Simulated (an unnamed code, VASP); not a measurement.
# WS2 in VASP and in the unnamed code

```
W S
1.0
     3.24392    0.00000    0.00000
    -1.62196    2.80931    0.00000
     0.00000    0.00000   30.83257
W S
1 2
Direct
  0.33333 0.66667 0.29190
  0.66667 0.33333 0.34179
  0.66667 0.33333 0.24201
```

Change from the starting cell: hydrostatic strain +2.0%.

Alike in both runs: task single point; functional HSE06; k mesh 6 × 6 × 1; no spin polarisation.

```csv
,VASP,unnamed code
version,VASP 6.6.1,unnamed code
potentials or method,"VASP PAW PBE potentials, release 64 (W_sv, S)","plane waves, PAW"
plane-wave cutoff (eV),520,420
occupations,"gaussian, width 0.01 eV",fixed
valence electrons in the cell,26,26
```

|  | VASP | unnamed code | unnamed code less VASP |
| --- | --- | --- | --- |
| gap on the k mesh at the Fermi level (eV) | 1.78 | 1.76 | -0.016 |
| rms of the force components (eV/Å) | 0.114 | 0.088 | -0.0257 |

Atom by atom the forces differ by 0.026 eV/Å (rms over components). The unnamed code's warnings: stress exchange threshold loose, stress scf threshold loose.

Spin-orbit coupling is off throughout.

Run times:

- unnamed code: 20 s of wall time on 1 NVIDIA H100 GPU, with 2 threads of an AMD EPYC 7R13 (Zen 3).

Each run was timed once on a shared host, so it is rough. A time includes anything else that the run computed. The unnamed code was a development build. These times show the scale of the cost.
